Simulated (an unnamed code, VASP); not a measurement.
# One calculation of Si, two programs

```
Si
1.0
    -3.39976    3.39976    1.91868
     3.39976   -3.39976    1.91868
     3.24461    3.24461   -1.91868
Si
4
Direct
  0.17873 0.17873 0.35746
  0.82127 0.82127 0.64254
  0.17873 0.82127 0.00000
  0.82127 0.17873 0.00000
```

Change from the starting cell: engineering shear strain xy -0.0467, equal normal strain along x and y +0.0000.

Alike in both runs: task single point; functional PBEsol; k mesh 10 × 10 × 10; occupations gaussian, width 0.03 eV; no spin polarisation.

|  | VASP | unnamed code |
| --- | --- | --- |
| version | VASP 6.6.1 | unnamed code |
| potentials or method | VASP PAW PBE potentials, release 64 (Si) | scalar-relativistic, plane waves, PAW |
| plane-wave cutoff (eV) | 520 | 420 |
| valence electrons in the cell | 16 | 16 |

VASP gave:

| Item | Value |
| --- | --- |
| gap on the k mesh at the Fermi level (eV) | none |
| pressure (GPa) | 0.1 |
| traceless stress, the component that is largest in VASP (GPa) | 1.62 |
| rms of the force components (eV/Å) | 0.104 |

Problem. Estimate the unnamed code's values.

Solution. gap on the k mesh at the Fermi level (eV): none; pressure (GPa): 0.0; traceless stress, the component that is largest in VASP (GPa): 1.63; rms of the force components (eV/Å): 0.103.

VASP's potentials were made for PBE, not for PBEsol, and the unnamed code warns of the same on its side. Atom by atom the forces differ by 0.001 eV/Å (rms over components). A gap of «none» marks a metal or a gap that the smearing closes.

Cost of the runs:

|  | VASP | unnamed code |
| --- | --- | --- |
| wall time | not given | 14 s |
| run on | 1 core | 1 thread |
| processor | Intel Xeon 8259CL | Intel Xeon Platinum 8375C (Ice Lake) |
| launch command | `mpirun -np 1 vasp_std > vasp.out` | `dft run input.yaml --threads 1 --pin off --max-ram 2048MiB --backend cpu --events-out ev --progress --plain --runs-dir out` |

Each run was timed once on a shared host, so it is rough. A run may also have computed things that aren't shown. The unnamed code was a development build.
